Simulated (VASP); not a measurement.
# SnH2C in VASP: single point with r2SCAN

Aim: the single point of SnH2C with r2SCAN.

Everything below comes from runs of VASP 6.6.1. Logs are shortened: lines on timing, memory, paths and dates and some standing lists are left out, and cuts for length are marked.

### 1 The cell of the first run

The cell holds a slab with vacuum, 4 atoms: a = 3.576 Å, b = 3.576 Å, c = 30.632 Å, α = 90.00°, β = 90.00°, γ = 120.00°.

### 2 Single point, r2SCAN

The input, POSCAR:

```
SnH2C
1.0
    3.5757277073      0.0000000000      0.0000000000
   -1.7878638536      3.0966710315      0.0000000000
    0.0000000000      0.0000000000     30.6317333360
C Sn H
1 1 2
Direct
    0.3333333333      0.6666666667      0.3371774672
    0.6666666667      0.3333333333      0.3155127345
    0.3333333333      0.6666666667      0.3729356987
    0.6666666667      0.3333333333      0.2593193414
```

The input, INCAR.step1:

```
PREC = Accurate ; ENCUT = 580
ISMEAR = 0 ; SIGMA = 0.001
LREAL = False ; LASPH = True
NELM = 120 ; LDIPOL = True
IDIPOL = 3 ; DIPOL = 0.5 0.5 0.321
NBANDS = 18 ; GGA = PE
ALGO = Normal ; EDIFF = 1E-5
LWAVE = True ; LCHARG = False
GGA_COMPAT = False ; NELMDL = -8
```

The input, INCAR.step2:

```
PREC = Accurate ; ENCUT = 580
EDIFF = 1E-6 ; ISMEAR = 0
SIGMA = 0.001 ; LREAL = False
LASPH = True ; NELM = 120
ALGO = Normal ; ISIF = 2
LWAVE = False ; LCHARG = False
LDIPOL = True ; IDIPOL = 3
DIPOL = 0.5 0.5 0.321 ; METAGGA = R2SCAN
LMIXTAU = True ; NBANDS = 18
ISTART = 1 ; GGA_COMPAT = False
```

The input, KPOINTS:

```
Automatic mesh
0
Gamma
  6 6 1
```

Potentials or basis: VASP PAW PBE potentials, release 64 (C, Sn_d, H).

On the command line:

```console
cat potpaw_PBE.64/C/POTCAR potpaw_PBE.64/Sn_d/POTCAR potpaw_PBE.64/H/POTCAR > POTCAR
cp INCAR.step1 INCAR
mpirun -np 1 vasp_std > vasp.out
cp INCAR.step2 INCAR
mpirun -np 1 vasp_std > vasp.out
```

OUTCAR:

```text
PREC = Accurate
   ENCUT = 580
   EDIFF = 1E-6
   ISMEAR = 0
   LREAL = False
   LASPH = True
   NELM = 120
   ISIF = 2
   METAGGA = R2SCAN
   ISTART = 1

 ion  position               nearest neighbor table
   1  0.333  0.667  0.337-   3 1.10   2 2.17   2 2.17   2 2.17
   2  0.667  0.333  0.316-   4 1.72   1 2.17   1 2.17   1 2.17
   3  0.333  0.667  0.373-   1 1.10
   4  0.667  0.333  0.259-   2 1.72

  LATTYP: Found a hexagonal cell.
 ALAT       =     3.5757277073
 C/A-ratio  =     8.5665732526

  Lattice vectors:

 A1 = (   3.5757277073,   0.0000000000,   0.0000000000)
 A2 = (  -1.7878638536,   3.0966710315,   0.0000000000)
 A3 = (   0.0000000000,   0.0000000000,  30.6317333360)

Analysis of symmetry for initial positions (statically):
=====================================================================
 Subroutine PRICEL returns:
 Original cell was already a primitive cell.

 Routine SETGRP: Setting up the symmetry group for a
 hexagonal supercell.

 Subroutine GETGRP returns: Found  6 space group operations
 (whereof  6 operations were pure point group operations)
 out of a pool of 24 trial point group operations.

The static configuration has the point symmetry C_3v.

Analysis of symmetry for dynamics (positions and initial velocities):
=====================================================================
 Subroutine PRICEL returns:
 Original cell was already a primitive cell.

 Routine SETGRP: Setting up the symmetry group for a
 hexagonal supercell.

 Subroutine GETGRP returns: Found  6 space group operations
 (whereof  6 operations were pure point group operations)
 out of a pool of 24 trial point group operations.

The dynamic configuration has the point symmetry C_3v.

 Subroutine INISYM returns: Found  6 space group operations
 (whereof  6 operations are pure point group operations),
 and found     1 'primitive' translations

----------------------------------------------------------------------------------------

                                     Primitive cell

  volume of cell :     339.1807

  direct lattice vectors                    reciprocal lattice vectors
     3.575727707  0.000000000  0.000000000     0.279663353  0.161463712  0.000000000
    -1.787863854  3.096671032  0.000000000     0.000000000  0.322927424  0.000000000
[... 76 lines left out ...]
   NFREE  =      0    steps in history (QN), initial steepest desc. (CG)
   ISIF   =      2    stress and relaxation
   ISYM   =      2    0-nonsym 1-usesym 2-fastsym
   POTIM  = 0.5000    time-step for ionic-motion
   TEBEG  =    0.0;   TEEND  =   0.0 temperature during run
   PSTRESS=    0.0 pullay stress
   NELECT =      20.0000    total number of electrons
   NUPDOWN=      -1.0000    fix difference up-down
   EMIN   =  10.00;   EMAX   =-10.00  energy-range for DOS
   EFERMI =   0.00;   METHOD = LEGACY
   ISMEAR =     0;   SIGMA  =   0.00  broadening in eV -4-tet -1-fermi 0-gaus
   EFERMI_NEDOS =   21; number of points for ismear=-14 and -15
   IALGO  =     38    algorithm
   IMIX   =      4    mixing-type and parameters
     AMIX     =   0.40;   BMIX     =  1.00
     AMIX_MAG =   1.60;   BMIX_MAG =  1.00
  volume/ion in A,a.u.               =      84.80       572.23
  Fermi-wavevector in a.u.,A,eV,Ry     =   0.637198  1.204130  5.524257  0.406021
  Thomas-Fermi vector in A             =   1.702124
   LORBIT       =      0    0 simple, 1 ext, 2 COOP (PROOUT), +10 PAW based schemes
   METAGGA = R2SCAN    functional components
   LHFCALC =     F    Hartree Fock is set to
   AEXX    =    0.0000 exact exchange contribution
   IVDW    =     0    specifies the selected vdW correction
   LEPSILON=     F    determine dielectric tensor
   LRPA    =     F    only Hartree local field effects (RPA)
 non-spin polarized calculation
 Gauss-broadening in eV      SIGMA  =   0.00
  energy-cutoff  :      580.00
  volume of cell :      339.18
 maximum number of plane-waves:     10793
 NGX is ok and might be reduce to    28
   NGX = 13   NGY = 13   NGZ =121

 number of electron      20.0000003 magnetization

 dipolmoment           0.000000      0.000000     -0.089005 electrons x Angstroem

 Free energy of the ion-electron system (eV)
  ---------------------------------------------------
  ext. energy  EPLUGINS =         0.00000000
  ---------------------------------------------------
  free energy    TOTEN  =       -40.30218887 eV

  energy without entropy =      -40.30218887  energy(sigma->0) =      -40.30218887

 E-fermi :  -3.6825     XC(G=0):  -1.6569

 val. band max:       -3.7603229787   @ k =   0.0000   0.0000   0.0000
 cond. band min:      -1.1534128206   @ k =   0.0000   0.0000   0.0000
 fundamental gap:      2.6069101580
 Fermi energy:        -3.6824980255

 k-point     1 :       0.0000    0.0000    0.0000
  band No.  band energies     occupation
      1     -24.8950      2.00000
      2     -24.8271      2.00000
      3     -24.8271      2.00000
      4     -24.6764      2.00000
      5     -24.6764      2.00000
      6     -17.0144      2.00000
[... 124 lines left out ...]
      5     -24.6839      2.00000
      6     -14.8836      2.00000
[... 10 lines left out ...]
     17       5.8358      0.00000
     18       5.9522      0.00000

------------------------ aborting loop because EDIFF is reached ----------------------------------------

 vacuum level on the upper side and lower side of the slab       (xc-potential included)        -0.714         0.718

  FORCE on cell =-STRESS in cart. coord.  units (eV):
  Direction    XX          YY          ZZ          XY          YZ          ZX
  --------------------------------------------------------------------------------------
  -------------------------------------------------------------------------------------
  Total        0.0014963      0.0014963      0.0368924      0.0000000      0.0000000     -0.0000000
  in kB        0.0070682      0.0070682      0.1742675      0.0000000      0.0000000     -0.0000000
  external PRESSURE =       0.0628013 kB  Pullay stress =       0.0000000 kB

 VOLUME and BASIS-vectors are now :
 -----------------------------------------------------------------------------
  energy-cutoff  :      580.00
  volume of cell :      339.18
      direct lattice vectors                 reciprocal lattice vectors
     3.575727707  0.000000000  0.000000000     0.279663353  0.161463712  0.000000000
    -1.787863854  3.096671032  0.000000000     0.000000000  0.322927424  0.000000000
     0.000000000  0.000000000 30.631733336     0.000000000  0.000000000  0.032645884

 POSITION                                       TOTAL-FORCE (eV/Angst)
 -----------------------------------------------------------------------------------
     -0.00000      2.06445     10.32833         0.000000     -0.000000     -0.059794
      1.78786      1.03222      9.66470        -0.000000      0.000000     -0.018557
     -0.00000      2.06445     11.42367        -0.000000      0.000000      0.073291
      1.78786      1.03222      7.94340        -0.000000      0.000000      0.005060
 -----------------------------------------------------------------------------------
    total drift:                               -0.000000     -0.000000     -0.002905

  FREE ENERGIE OF THE ION-ELECTRON SYSTEM (eV)
  ---------------------------------------------------
  free  energy   TOTEN  =       -40.3021888709 eV

  energy  without entropy=      -40.3021888709  energy(sigma->0) =      -40.30218887

 vacuum level on the upper side and lower side of the slab         0.534         1.987
```

OSZICAR.step1:

```text
N       E                     dE             d eps       ncg     rms          rms(c)
DAV:   1     0.109667691855E+03    0.10967E+03   -0.86414E+03   308   0.863E+02
DAV:   2    -0.487408808140E+01   -0.11454E+03   -0.11121E+03   296   0.198E+02
DAV:   3    -0.207941057556E+02   -0.15920E+02   -0.15812E+02   336   0.770E+01
[... 16 lines left out ...]
DAV:  20    -0.184882311414E+02   -0.14397E-03   -0.11097E-05   264   0.120E-02    0.350E-03
DAV:  21    -0.184882865001E+02   -0.55359E-04   -0.44377E-06   252   0.781E-03    0.196E-03
DAV:  22    -0.184883089150E+02   -0.22415E-04   -0.12803E-06   228   0.452E-03    0.985E-04
DAV:  23    -0.184883222539E+02   -0.13339E-04   -0.63073E-07   232   0.265E-03    0.616E-04
DAV:  24    -0.184883265370E+02   -0.42831E-05   -0.12185E-07   224   0.147E-03
   1 F= -.18488327E+02 E0= -.18488327E+02  d E =0.000000E+00
```

Run time: 7.1 min. Hardware: 1 thread of Intel Xeon (Emerald Rapids), shared host; peak memory 0.54 GiB.

What came out:

- Free energy: -40.3022 eV
- Largest force: 0.073 eV/Å
- Band gap on the k mesh: 2.61 eV

Forces in eV/Å, atoms in the order of the input:
```
C    0.000  0.000 -0.060
Sn   0.000  0.000 -0.019
H    0.000  0.000  0.073
H    0.000  0.000  0.005
```

Caveat: the PAW data sets were made with another functional, which shifts forces and pressure a little; spin-orbit coupling is left out, which moves the levels of the heavy elements.
